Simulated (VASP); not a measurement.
# Sc3Ge5 (Im-3m) in VASP: single point with PBE

Aim: the single point of Sc3Ge5 with PBE.

All numbers are computed with VASP 6.6.1; they aren't measurements. Logs are shortened: lines on timing, memory, paths and dates and some standing lists are left out, and cuts for length are marked.

## Step 1: The cell of the first run

It takes space group Im-3m (No. 229, cubic). Conventional cell: a = 6.719 Å, b = 6.719 Å, c = 6.719 Å, α = 90.00°, β = 90.00°, γ = 90.00°. Sc (site symmetry 4/mmm) has 10 Ge at 2.91 to 3.36 Å and 4 Sc at 3.36 Å within 3.8 Å. Within 3.8 Å of Ge (site symmetry m-3m) lie 8 Ge at 2.91 Å and 6 Sc at 3.36 Å. Within 3.8 Å of Ge (site symmetry -3m) lie 6 Sc at 2.91 Å and 8 Ge at 2.91 to 3.36 Å.

## Step 2: Single point, PBE

Input file INCAR:

```
SYSTEM = Sc3Ge5
PREC     = Accurate       ! precision mode
ENCUT    = 500            ! plane-wave cutoff, eV
EDIFF    = 1E-6           ! SCF threshold, eV
ISMEAR   = 0              ! smearing method
SIGMA    = 0.1            ! smearing width, eV
LREAL    = .False.        ! projectors in reciprocal space
LASPH    = .True.         ! aspherical terms in the spheres
NELM     = 120            ! most SCF steps
ALGO     = Normal         ! electronic algorithm
ISIF     = 2              ! what is computed and relaxed
LWAVE    = .False.        ! write WAVECAR
LCHARG   = .False.        ! write CHGCAR
GGA      = PE             ! functional
NBANDS   = 62             ! bands
GGA_COMPAT= .False.
```

Input file KPOINTS:

```
Automatic mesh
0
Gamma
  8 8 8
  0 0 0
```

Input file POSCAR:

```
Sc3Ge5
1.0
   -3.3597095303      3.3597095303      3.3597095303
    3.3597095303     -3.3597095303      3.3597095303
    3.3597095303      3.3597095303     -3.3597095303
Sc Ge
3 5
Direct
    0.0000000000      0.5000000000      0.5000000000
    0.5000000000      0.5000000000      0.0000000000
    0.5000000000      0.0000000000      0.5000000000
    0.0000000000      0.0000000000      0.0000000000
    0.0000000000      0.0000000000      0.5000000000
    0.0000000000      0.5000000000      0.0000000000
    0.5000000000      0.0000000000      0.0000000000
    0.5000000000      0.5000000000      0.5000000000
```

Potentials or basis: VASP PAW PBE potentials, release 64 (Sc_sv, Ge_d).

Run with:

```console
$ cat potpaw_PBE.64/Sc_sv/POTCAR potpaw_PBE.64/Ge_d/POTCAR > POTCAR
$ mpirun -np 1 vasp_std > vasp.out
```

OUTCAR:

```text
SYSTEM = Sc3Ge5
   PREC = Accurate
   ENCUT = 500
   EDIFF = 1E-6
   ISMEAR = 0
   LREAL = .False.
   LASPH = .True.
   NELM = 120
   ISIF = 2
   GGA = PE

 ion  position               nearest neighbor table
   1  0.000  0.500  0.500-   5 2.91   6 2.91   7 2.91   8 2.91   6 2.91   5 2.91   8 2.91   7 2.91
                             2 3.36   2 3.36   3 3.36   3 3.36
   2  0.500  0.500  0.000-   5 2.91   6 2.91   7 2.91   8 2.91   8 2.91   7 2.91   6 2.91   5 2.91
                             3 3.36   1 3.36   1 3.36   3 3.36
   3  0.500  0.000  0.500-   5 2.91   6 2.91   7 2.91   8 2.91   7 2.91   8 2.91   5 2.91   6 2.91
                             2 3.36   1 3.36   1 3.36   2 3.36
   4  0.000  0.000  0.000-   5 2.91   6 2.91   7 2.91   8 2.91   5 2.91   6 2.91   7 2.91   8 2.91
[... 5 lines left out ...]
   7  0.500  0.000  0.000-   1 2.91   2 2.91   3 2.91   4 2.91   3 2.91   2 2.91   4 2.91   1 2.91

   8  0.500  0.500  0.500-   1 2.91   2 2.91   3 2.91   4 2.91   2 2.91   3 2.91   1 2.91   4 2.91

  LATTYP: Found a body centered cubic cell.
 ALAT       =     6.7194190606

  Lattice vectors:

 A1 = (  -3.3597095303,   3.3597095303,   3.3597095303)
 A2 = (   3.3597095303,  -3.3597095303,   3.3597095303)
 A3 = (   3.3597095303,   3.3597095303,  -3.3597095303)

Analysis of symmetry for initial positions (statically):
=====================================================================
 Subroutine PRICEL returns:
 Original cell was already a primitive cell.

 Routine SETGRP: Setting up the symmetry group for a
 body centered cubic supercell.

 Subroutine GETGRP returns: Found 48 space group operations
 (whereof 48 operations were pure point group operations)
 out of a pool of 48 trial point group operations.

The static configuration has the point symmetry O_h .

Analysis of symmetry for dynamics (positions and initial velocities):
=====================================================================
 Subroutine PRICEL returns:
 Original cell was already a primitive cell.

 Routine SETGRP: Setting up the symmetry group for a
 body centered cubic supercell.

 Subroutine GETGRP returns: Found 48 space group operations
 (whereof 48 operations were pure point group operations)
 out of a pool of 48 trial point group operations.

The dynamic configuration has the point symmetry O_h .

 Subroutine INISYM returns: Found 48 space group operations
 (whereof 48 operations are pure point group operations),
 and found     1 'primitive' translations

----------------------------------------------------------------------------------------

[... 113 lines left out ...]
   TEBEG  =    0.0;   TEEND  =   0.0 temperature during run
   PSTRESS=    0.0 pullay stress
   NELECT =     103.0000    total number of electrons
   NUPDOWN=      -1.0000    fix difference up-down
   EMIN   =  10.00;   EMAX   =-10.00  energy-range for DOS
   EFERMI =   0.00;   METHOD = LEGACY
   ISMEAR =     0;   SIGMA  =   0.10  broadening in eV -4-tet -1-fermi 0-gaus
   EFERMI_NEDOS =   21; number of points for ismear=-14 and -15
   IALGO  =     38    algorithm
   IMIX   =      4    mixing-type and parameters
     AMIX     =   0.40;   BMIX     =  1.00
     AMIX_MAG =   1.60;   BMIX_MAG =  1.00
  volume/ion in A,a.u.               =      18.96       127.96
  Fermi-wavevector in a.u.,A,eV,Ry     =   1.438905  2.719137 28.170157  2.070448
  Thomas-Fermi vector in A             =   2.557820
   LORBIT       =      0    0 simple, 1 ext, 2 COOP (PROOUT), +10 PAW based schemes
   GGA     = PE    functional components
   LHFCALC =     F    Hartree Fock is set to
   AEXX    =    0.0000 exact exchange contribution
   IVDW    =     0    specifies the selected vdW correction
   LEPSILON=     F    determine dielectric tensor
   LRPA    =     F    only Hartree local field effects (RPA)
 non-spin polarized calculation
 Gauss-broadening in eV      SIGMA  =   0.10
  energy-cutoff  :      500.00
  volume of cell :      151.69
 maximum number of plane-waves:      3925
   NGX = 21   NGY = 21   NGZ = 21

 number of electron     103.0000015 magnetization

 Free energy of the ion-electron system (eV)
  ---------------------------------------------------
  ext. energy  EPLUGINS =         0.00000000
  ---------------------------------------------------
  free energy    TOTEN  =       -44.79576748 eV

  energy without entropy =      -44.77887800  energy(sigma->0) =      -44.78732274

 E-fermi :   6.3780     XC(G=0): -11.1494

 val. band max:        6.3685598835   @ k =   0.5000   0.5000   0.5000
 cond. band min:       6.4101744770   @ k =   0.1250   0.1250   0.0000
 fundamental gap:      0.0416145935
 Fermi energy:         6.3779583372

 k-point     1 :       0.0000    0.0000    0.0000
  band No.  band energies     occupation
      1     -43.3377      2.00000
      2     -43.3156      2.00000
      3     -43.3156      2.00000
      4     -22.0591      2.00000
      5     -22.0591      2.00000
      6     -22.0591      2.00000
[... 1549 lines left out ...]
     61       9.5233      0.00000
     62       9.7684      0.00000

 [... further k-points ...]

------------------------ aborting loop because EDIFF is reached ----------------------------------------

  FORCE on cell =-STRESS in cart. coord.  units (eV):
  Direction    XX          YY          ZZ          XY          YZ          ZX
  --------------------------------------------------------------------------------------
  -------------------------------------------------------------------------------------
  Total        0.0572704      0.0572704      0.0572704     -0.0000000     -0.0000000      0.0000000
  in kB        0.6048892      0.6048892      0.6048892     -0.0000000     -0.0000000      0.0000000
  external PRESSURE =       0.6048892 kB  Pullay stress =       0.0000000 kB

 VOLUME and BASIS-vectors are now :
 -----------------------------------------------------------------------------
  energy-cutoff  :      500.00
  volume of cell :      151.69
      direct lattice vectors                 reciprocal lattice vectors
    -3.359709530  3.359709530  3.359709530     0.000000000  0.148822389  0.148822389
     3.359709530 -3.359709530  3.359709530     0.148822389  0.000000000  0.148822389
     3.359709530  3.359709530 -3.359709530     0.148822389  0.148822389  0.000000000

 POSITION                                       TOTAL-FORCE (eV/Angst)
 -----------------------------------------------------------------------------------
      3.35971      0.00000      0.00000         0.000000     -0.000000      0.000000
      0.00000      0.00000      3.35971         0.000000     -0.000000      0.000000
      0.00000      3.35971      0.00000         0.000000     -0.000000      0.000000
      0.00000      0.00000      0.00000         0.000000     -0.000000      0.000000
      1.67985      1.67985     -1.67985        -0.000000     -0.000000      0.000000
      1.67985     -1.67985      1.67985        -0.000000      0.000000     -0.000000
     -1.67985      1.67985      1.67985        -0.000000      0.000000     -0.000000
      1.67985      1.67985      1.67985        -0.000000      0.000000     -0.000000
 -----------------------------------------------------------------------------------
    total drift:                               -0.000000     -0.000000      0.000000

  FREE ENERGIE OF THE ION-ELECTRON SYSTEM (eV)
  ---------------------------------------------------
  free  energy   TOTEN  =       -44.7957674811 eV

  energy  without entropy=      -44.7788779982  energy(sigma->0) =      -44.78732274
```

OSZICAR:

```text
N       E                     dE             d eps       ncg     rms          rms(c)
DAV:   1     0.174634955147E+04    0.17463E+04   -0.43498E+04  4140   0.400E+03
DAV:   2     0.318731530440E+03   -0.14276E+04   -0.13853E+04  3844   0.117E+03
DAV:   3    -0.125715066727E+01   -0.31999E+03   -0.31098E+03  4196   0.380E+02
DAV:   4    -0.464075227031E+02   -0.45150E+02   -0.43661E+02  4952   0.135E+02
DAV:   5    -0.488266588211E+02   -0.24191E+01   -0.23947E+01  5528   0.350E+01    0.129E+01
DAV:   6    -0.449411175250E+02    0.38855E+01   -0.17354E+01  5248   0.288E+01    0.371E+00
DAV:   7    -0.448341959426E+02    0.10692E+00   -0.12410E+00  4736   0.114E+01    0.216E+00
DAV:   8    -0.447985758156E+02    0.35620E-01   -0.27118E-01  4626   0.415E+00    0.525E-01
DAV:   9    -0.447956173498E+02    0.29585E-02   -0.41763E-02  5048   0.228E+00    0.196E-01
DAV:  10    -0.447958052897E+02   -0.18794E-03   -0.13671E-02  5114   0.872E-01    0.934E-02
DAV:  11    -0.447957786797E+02    0.26610E-04   -0.25365E-03  4896   0.861E-01    0.662E-02
DAV:  12    -0.447957760000E+02    0.26797E-05   -0.49212E-04  5058   0.168E-01    0.209E-02
DAV:  13    -0.447957649208E+02    0.11079E-04   -0.64880E-05  5112   0.207E-01    0.144E-02
DAV:  14    -0.447957659056E+02   -0.98471E-06   -0.56608E-05  4836   0.778E-02    0.432E-03
DAV:  15    -0.447957671708E+02   -0.12653E-05   -0.21637E-05  3552   0.636E-02    0.244E-03
DAV:  16    -0.447957674811E+02   -0.31033E-06   -0.39666E-06  3600   0.168E-02
   1 F= -.44795767E+02 E0= -.44787323E+02  d E =-.168895E-01
```

Wall time 5.5 min (1 thread of Intel Xeon 8481C, shared host); peak memory 0.37 GiB.

What came out:

| Quantity | Value |
| --- | --- |
| Free energy | -44.7958 eV |
| Pressure | 0.1 GPa |
| Band gap on the k mesh | zero (an odd number of electrons rules out a gap without spin polarisation) |

Caveat: an odd number of electrons without spin polarisation forces a metal; a magnetic or distorted state may lie lower.

The gap in the log of VASP goes by the Fermi energy; the results here count the filled bands.